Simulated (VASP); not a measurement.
# P (Pbcm) in VASP: a series of runs

Runs on P. Level: PBE. Tasks: single point.

Everything below comes from runs of VASP 6.6.1. Logs are shortened: lines on timing, memory, paths and dates and some standing lists are left out, and cuts for length are marked.

### 1 The cell of the first run

Symmetry: Pbcm, No. 57, orthorhombic system. Conventional cell: a = 11.135 Å, b = 4.558 Å, c = 3.310 Å, α = 90.00°, β = 90.00°, γ = 90.00°. Within 2.9 Å of P (site symmetry m) lie 3 P at 2.23 to 2.26 Å. P (site symmetry m) has 3 P at 2.23 to 2.26 Å within 2.9 Å.

### 2 Single point, PBE (the distance across one plane changed)

INCAR

```
ALGO = Normal
EDIFF = 1E-6
ENCUT = 520
GGA = PE
ISIF = 2
ISMEAR = 0
LASPH = True
LCHARG = True
LELF = True
LREAL = False
LVHAR = True
LWAVE = False
NBANDS = 30
NELM = 60
PREC = Accurate
SIGMA = 0.03
```

KPOINTS

```
k-points
0
Gamma
  10 7 3
```

POSCAR

```
P
1.0
   -3.3104324909      0.0000000000      0.0000000000
    0.0000000000      0.0000000000     -4.5577726732
    0.0000000000    -11.1354350009      0.0000000000
P
8
Direct
    0.0000000000      0.0862797555      0.8554408507
    0.5000000000      0.0862797555      0.3487055952
    0.0000000000      0.4137202445      0.3487055952
    0.5000000000      0.4137202445      0.8554408507
    0.0000000000      0.9137202445      0.6647649158
    0.5000000000      0.9137202445      0.1580296603
    0.0000000000      0.5862797555      0.1580296603
    0.5000000000      0.5862797555      0.6647649158
```

Potentials or basis: VASP PAW PBE potentials, release 64 (P).

Run with:

```sh
cat potpaw_PBE.64/P/POTCAR > POTCAR
mpirun -np 1 vasp_std > vasp.out
```

OUTCAR:

```text
EDIFF = 1E-6
   ENCUT = 520
   GGA = PE
   ISIF = 2
   ISMEAR = 0
   LASPH = True
   LREAL = False
   NELM = 60
   PREC = Accurate

 ion  position               nearest neighbor table
   1  0.000  0.086  0.855-   4 2.23   4 2.23   5 2.26
   2  0.500  0.086  0.349-   3 2.23   3 2.23   6 2.26
   3  0.000  0.414  0.349-   2 2.23   2 2.23   7 2.26
   4  0.500  0.414  0.855-   1 2.23   1 2.23   8 2.26
   5  0.000  0.914  0.665-   8 2.23   8 2.23   1 2.26
   6  0.500  0.914  0.158-   7 2.23   7 2.23   2 2.26
   7  0.000  0.586  0.158-   6 2.23   6 2.23   3 2.26
   8  0.500  0.586  0.665-   5 2.23   5 2.23   4 2.26

  LATTYP: Found a simple orthorhombic cell.
 ALAT       =     3.3104324909
 B/A-ratio  =     1.3767907020
 C/A-ratio  =     3.3637402459

  Lattice vectors:

 A1 = (  -3.3104324909,   0.0000000000,   0.0000000000)
 A2 = (   0.0000000000,   0.0000000000,  -4.5577726732)
 A3 = (   0.0000000000, -11.1354350009,   0.0000000000)

Analysis of symmetry for initial positions (statically):
=====================================================================
 Subroutine PRICEL returns:
 Original cell was already a primitive cell.

 Routine SETGRP: Setting up the symmetry group for a
 simple orthorhombic supercell.

 Subroutine GETGRP returns: Found  8 space group operations
 (whereof  2 operations were pure point group operations)
 out of a pool of  8 trial point group operations.

The static configuration has the point symmetry C_1h.
 The point group associated with its full space group is D_2h.

Analysis of symmetry for dynamics (positions and initial velocities):
=====================================================================
 Subroutine PRICEL returns:
 Original cell was already a primitive cell.

 Routine SETGRP: Setting up the symmetry group for a
 simple orthorhombic supercell.

 Subroutine GETGRP returns: Found  8 space group operations
 (whereof  2 operations were pure point group operations)
 out of a pool of  8 trial point group operations.

The dynamic configuration has the point symmetry C_1h.
 The point group associated with its full space group is D_2h.

 Subroutine INISYM returns: Found  8 space group operations
 (whereof  2 operations are pure point group operations),
 and found     1 'primitive' translations
[... 103 lines left out ...]
   LSORBIT =      F    spin-orbit coupling
   LASPH  =      T    aspherical Exc in radial PAW
   ENCUT  =  520.0 eV  38.22 Ry    6.18 a.u.   6.16  8.47 20.70*2*pi/ulx,y,z
   NELM   =     60;   NELMIN=  2; NELMDL= -5     # of ELM steps
   EDIFF  = 0.1E-05   stopping-criterion for ELM
   LREAL  =      F    real-space projection
   EDIFFG = 0.1E-04   stopping-criterion for IOM
   NSW    =      0    number of steps for IOM
   IBRION =     -1    ionic relax: 0-MD 1-quasi-New 2-CG
   NFREE  =      0    steps in history (QN), initial steepest desc. (CG)
   ISIF   =      2    stress and relaxation
   ISYM   =      2    0-nonsym 1-usesym 2-fastsym
   POTIM  = 0.5000    time-step for ionic-motion
   TEBEG  =    0.0;   TEEND  =   0.0 temperature during run
   PSTRESS=    0.0 pullay stress
   NELECT =      40.0000    total number of electrons
   NUPDOWN=      -1.0000    fix difference up-down
   EMIN   =  10.00;   EMAX   =-10.00  energy-range for DOS
   EFERMI =   0.00;   METHOD = LEGACY
   ISMEAR =     0;   SIGMA  =   0.03  broadening in eV -4-tet -1-fermi 0-gaus
   EFERMI_NEDOS =   21; number of points for ismear=-14 and -15
   IALGO  =     38    algorithm
   IMIX   =      4    mixing-type and parameters
     AMIX     =   0.40;   BMIX     =  1.00
     AMIX_MAG =   1.60;   BMIX_MAG =  1.00
  volume/ion in A,a.u.               =      21.00       141.73
  Fermi-wavevector in a.u.,A,eV,Ry     =   1.014643  1.917397 14.007206  1.029501
  Thomas-Fermi vector in A             =   2.147883
   LORBIT       =      0    0 simple, 1 ext, 2 COOP (PROOUT), +10 PAW based schemes
   GGA     = PE    functional components
   LHFCALC =     F    Hartree Fock is set to
   AEXX    =    0.0000 exact exchange contribution
   IVDW    =     0    specifies the selected vdW correction
   LEPSILON=     F    determine dielectric tensor
   LRPA    =     F    only Hartree local field effects (RPA)
 non-spin polarized calculation
 Gauss-broadening in eV      SIGMA  =   0.03
  energy-cutoff  :      520.00
  volume of cell :      168.01
 maximum number of plane-waves:      4552
 NGX is ok and might be reduce to    28

 number of electron      39.9999996 magnetization

 Free energy of the ion-electron system (eV)
  ---------------------------------------------------
  ext. energy  EPLUGINS =         0.00000000
  ---------------------------------------------------
  free energy    TOTEN  =       -43.01285366 eV

  energy without entropy =      -43.01284769  energy(sigma->0) =      -43.01285067

 E-fermi :   5.5765     XC(G=0):  -9.3085

 val. band max:        5.5220780787   @ k =   0.0000   0.0000   0.0000
 cond. band min:       5.6310091068   @ k =   0.0000   0.0000   0.0000
 fundamental gap:      0.1089310281
 Fermi energy:         5.5765435889

 k-point     1 :       0.0000    0.0000    0.0000
  band No.  band energies     occupation
      1     -10.0036      2.00000
      2      -9.8842      2.00000
      3      -7.6086      2.00000
      4      -7.3217      2.00000
      5      -4.1132      2.00000
      6      -4.0391      2.00000
[... 781 lines left out ...]
     29      10.0981      0.00000
     30      10.0993      0.00000

 [... further k-points ...]
[... 5 lines left out ...]
  --------------------------------------------------------------------------------------
  -------------------------------------------------------------------------------------
  Total       -0.2722978     -0.1120518     -0.3413540      0.0000000      0.0000000      0.0000000
  in kB       -2.5966306     -1.0685251     -3.2551496      0.0000000      0.0000000      0.0000000
  external PRESSURE =      -2.3067685 kB  Pullay stress =       0.0000000 kB

 VOLUME and BASIS-vectors are now :
 -----------------------------------------------------------------------------
  energy-cutoff  :      520.00
  volume of cell :      168.01
      direct lattice vectors                 reciprocal lattice vectors
    -3.310432491  0.000000000  0.000000000    -0.302075334  0.000000000  0.000000000
     0.000000000  0.000000000 -4.557772673     0.000000000  0.000000000 -0.219405414
     0.000000000-11.135435001  0.000000000     0.000000000 -0.089803407  0.000000000

 POSITION                                       TOTAL-FORCE (eV/Angst)
 -----------------------------------------------------------------------------------
      0.00000     -9.52571     -0.39324         0.000000      0.051460     -0.025444
     -1.65522     -3.88299     -0.39324         0.000000      0.032566     -0.036370
      0.00000     -3.88299     -1.88564         0.000000      0.032566      0.036370
     -1.65522     -9.52571     -1.88564        -0.000000      0.051460      0.025444
      0.00000     -7.40245     -4.16453         0.000000     -0.032566      0.036370
     -1.65522     -1.75973     -4.16453        -0.000000     -0.051460      0.025444
      0.00000     -1.75973     -2.67213         0.000000     -0.051460     -0.025444
     -1.65522     -7.40245     -2.67213        -0.000000     -0.032566     -0.036370
 -----------------------------------------------------------------------------------
    total drift:                                0.000000      0.000011     -0.000000

  FREE ENERGIE OF THE ION-ELECTRON SYSTEM (eV)
  ---------------------------------------------------
  free  energy   TOTEN  =       -43.0128536563 eV

  energy  without entropy=      -43.0128476876  energy(sigma->0) =      -43.01285067
```

Wall time 3 min (1 thread of Intel Xeon Platinum 8488C (Sapphire Rapids), shared host); peak memory 0.36 GiB.

What came out:

```yaml
Free_energy: -43.0129 eV
Pressure: -0.2 GPa
Largest_force: 0.057 eV/Å
Band_gap_on_the_k_mesh: 0.11 eV
```

Forces in eV/Å, atoms in the order of the input:
```
P    0.000  0.051 -0.025
P    0.000  0.033 -0.036
P    0.000  0.033  0.036
P    0.000  0.051  0.025
P    0.000 -0.033  0.036
P    0.000 -0.051  0.025
P    0.000 -0.051 -0.025
P    0.000 -0.033 -0.036
```

Caveat: the cell differs from its parent crystal (the distance across one plane changed); this functional lacks dispersion, which binds layers or chains, so the pressure and a relaxed spacing across them are unreliable.

### 3 Single point, PBE (the distance across one plane changed)

INCAR

```
SYSTEM = P
PREC = Accurate
ENCUT = 520
EDIFF = 1E-7
ISMEAR = 0
SIGMA = 0.03
LREAL = .FALSE.
LASPH = .TRUE.
NELM = 100
ALGO = Normal
ISIF = 2
LWAVE = .FALSE.
LCHARG = .FALSE.
GGA = PE
NBANDS = 30
```

KPOINTS

```
Automatic mesh
0
G
  10 7 3
  0 0 0
```

POSCAR

```
P
1.0
   -3.3104324909      0.0000000000      0.0000000000
    0.0000000000      0.0000000000     -4.5577726732
    0.0000000000    -11.5354350009      0.0000000000
P
8
Direct
    0.0000000000      0.0862797555      0.8257777873
    0.5000000000      0.0862797555      0.3366139629
    0.0000000000      0.4137202445      0.3366139629
    0.5000000000      0.4137202445      0.8257777873
    0.0000000000      0.9137202445      0.6417136857
    0.5000000000      0.9137202445      0.1525498614
    0.0000000000      0.5862797555      0.1525498614
    0.5000000000      0.5862797555      0.6417136857
```

Potentials or basis: VASP PAW PBE potentials, release 64 (P).

Run with:

```sh
cat potpaw_PBE.64/P/POTCAR > POTCAR
mpirun -np 1 vasp_std > vasp.out
```

It took 3.8 min on 1 thread of Intel Xeon Platinum 8488C (Sapphire Rapids), shared host; peak memory 0.37 GiB.

Results (log left out):

* Free energy: -43.0127 eV
* Pressure: -0.3 GPa
* Largest force: 0.061 eV/Å
* Band gap on the k mesh: 0.19 eV

Forces on the atoms (eV/Å):
```
P    0.000  0.037 -0.049
P    0.000  0.050 -0.036
P    0.000  0.050  0.036
P    0.000  0.037  0.049
P    0.000 -0.050  0.036
P    0.000 -0.037  0.049
P    0.000 -0.037 -0.049
P    0.000 -0.050 -0.036
```

Stress tensor (GPa, compression positive):
```
-0.29  0.00  0.00
 0.00 -0.50  0.00
 0.00  0.00 -0.23
```

Levels at points of the mesh, in eV from the valence-band top:
| k point | band 18 | band 19 | band 20 | band 21 | band 22 | band 23 |
| --- | --- | --- | --- | --- | --- | --- |
| (0.00, 0.00, 0.00) | -1.61 | -0.84 | 0.00 | 0.19 | 0.84 | 1.15 |
| (0.50, 0.00, 0.00) | -2.61 | -2.16 | -2.16 | 0.73 | 0.73 | 0.92 |

Caveat: the cell differs from its parent crystal (the distance across one plane changed); this functional lacks dispersion, which binds layers or chains, so the pressure and a relaxed spacing across them are unreliable. A k mesh can miss the band edges.
